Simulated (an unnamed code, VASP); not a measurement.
# SnSe2: VASP beside the unnamed code

Contents of POSCAR:

```
SnSe2
1.0
    3.8109987816      0.0000000000      0.0000000000
   -1.9054993908      3.3004217586      0.0000000000
    0.0000000000      0.0000000000      6.1370000000
Sn Se
1 2
Direct
    0.0000000000      0.0000000000      0.0000000000
    0.3465892149      0.6931784298      0.2500000000
    0.6799225482      0.3598450965      0.7500000000
```

INCAR.step1

```
PREC = Accurate ; ENCUT = 520
ISMEAR = 0 ; SIGMA = 0.05
LREAL = F ; LASPH = T
NELM = 60 ; NBANDS = 20
GGA = PE ; ALGO = Normal
EDIFF = 1E-4 ; LWAVE = T
LCHARG = F
```

The input INCAR.step2:

```
PREC = Accurate ; ENCUT = 520
EDIFF = 1E-6 ; ISMEAR = 0
SIGMA = 0.05 ; LREAL = F
LASPH = T ; NELM = 60
ALGO = Normal ; ISIF = 2
LWAVE = F ; LCHARG = F
METAGGA = R2SCAN ; LMIXTAU = T
NBANDS = 20 ; ISTART = 1
```

The input KPOINTS:

```
Automatic mesh
0
Gamma
  12 12 6
```

Input for the unnamed code:

```yaml
crystal:
  lattice:
    - [3.8109987816, 0.0, 0.0]
    - [-1.9054993908, 3.3004217586, 0.0]
    - [0.0, 0.0, 6.137]
  atoms:
    - { symbol: Sn, position: [0.0, 0.0, 0.0] }
    - { symbol: Se, position: [0.3465892149, 0.6931784298, 0.25] }
    - { symbol: Se, position: [0.6799225482, 0.3598450965, 0.75] }
basis:
  ecutwfc: 500
kpoints:
  mp_grid: { grid: [12, 12, 6] }
hamiltonian:
  xc: r2scan
scf:
  occupations: { method: gaussian, width: 0.05 }
output:
  forces: true
  stress: true
  eigenvalues: true
```

Change from the starting cell: all Se atoms moved +0.087 Å, as atom 2 along Cartesian [0 1 0].

Alike in both runs: task single point; functional r2SCAN; k mesh 12 × 12 × 6; occupations gaussian, width 0.05 eV; no spin polarisation.

```csv
,VASP,unnamed code
version,VASP 6.6.1,unnamed code
potentials or method,"VASP PAW PBE potentials, release 64 (Sn_d, Se)","scalar-relativistic, plane waves, PAW"
plane-wave cutoff (eV),520,500
valence electrons in the cell,26,46
```

|  | VASP | unnamed code | unnamed code less VASP |
| --- | --- | --- | --- |
| gap on the k mesh at the Fermi level (eV) | 1.00 | 1.00 | 0.000 |
| least direct gap on the mesh (eV) | 1.52 | 1.52 | +0.008 |
| pressure (GPa) | 3.6 | 3.5 | -0.07 |
| traceless stress, the component that is largest in VASP (GPa) | 0.93 | 0.94 | +0.011 |
| rms of the force components (eV/Å) | 0.334 | 0.327 | -0.0062 |

VASP's potentials were made for PBE, not for r2SCAN. Atom by atom the forces differ by 0.007 eV/Å (rms over components). The functional is the same, so the differences come from potentials, cutoffs and numerics. VASP's potentials hold 26 valence electrons a cell and the unnamed code's 46, so a difference there can come from the potentials and not from the codes.

Time and hardware:

- unnamed code: 75 s of wall time on 1 thread of an Intel Xeon at 2.7 GHz, started by `dft run input.yaml --threads 1 --pin off --max-ram 2560MiB --backend cpu --events-out ev --progress --plain --runs-dir out`.

Each time is that of a single run on a host shared with other jobs, which can slow it. A run may also have computed things that aren't shown. The unnamed code was a development build.
